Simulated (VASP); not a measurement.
A run of VASP 6.6.1 is set up as follows.

Contents of POSCAR:

```
BrO2
1.0
    0.0000000000      2.6002244905      2.6002244905
    2.6002244905      0.0000000000      2.6002244905
    2.6002244905      2.6002244905      0.0000000000
Br O
1 2
Direct
    0.0000000000      0.0000000000      0.0000000000
    0.2500000000      0.2500000000      0.2500000000
    0.7500000000      0.7500000000      0.7500000000
```

The input INCAR.step1:

```
PREC     = Accurate       # precision mode
ENCUT    = 660            # plane-wave cutoff, eV
ISMEAR   = -1             # smearing method
SIGMA    = 0.1            # smearing width, eV
LREAL    = False          # projectors in reciprocal space
LASPH    = True           # aspherical terms in the spheres
NELM     = 120            # most SCF steps
NBANDS   = 16             # bands
GGA      = PE             # functional
ALGO     = Normal         # electronic algorithm
EDIFF    = 1E-5           # SCF threshold, eV
LWAVE    = True           # write WAVECAR
LCHARG   = False          # write CHGCAR
GGA_COMPAT= False
```

File INCAR.step2:

```
PREC     = Accurate       # precision mode
ENCUT    = 660            # plane-wave cutoff, eV
EDIFF    = 1E-6           # SCF threshold, eV
ISMEAR   = -1             # smearing method
SIGMA    = 0.1            # smearing width, eV
LREAL    = False          # projectors in reciprocal space
LASPH    = True           # aspherical terms in the spheres
NELM     = 120            # most SCF steps
ALGO     = Normal         # electronic algorithm
ISIF     = 2              # what is computed and relaxed
LWAVE    = False          # write WAVECAR
LCHARG   = True           # write CHGCAR
METAGGA  = R2SCAN         # meta-GGA
LMIXTAU  = True         
LELF     = True           # ELF
LVHAR    = True         
NBANDS   = 16             # bands
ISTART   = 1            
GGA_COMPAT= False
```

File KPOINTS:

```
regular mesh
0
Gamma
  11 11 11
```

Potentials or basis: VASP PAW PBE potentials, release 64 (Br, O).

Run with:

```console
$ cat potpaw_PBE.64/Br/POTCAR potpaw_PBE.64/O/POTCAR > POTCAR
$ cp INCAR.step1 INCAR
$ mpirun -np 1 vasp_std > vasp.out
$ cp INCAR.step2 INCAR
$ mpirun -np 1 vasp_std > vasp.out
```

(1) Estimate the band gap on the k mesh.

(2) Estimate the pressure.

Results:

(1) zero (an odd number of electrons rules out a gap without spin polarisation).

(2) 2.3 GPa.

Caveat: the PAW data sets were made with another functional, which shifts forces and pressure a little; an odd number of electrons without spin polarisation forces a metal; a magnetic or distorted state may lie lower.

Time and hardware: the r2SCAN single point behind this (3 atoms in its input) needed 2 min on one MPI rank of Intel Xeon (Emerald Rapids). The host was shared with other jobs, which can slow a run.
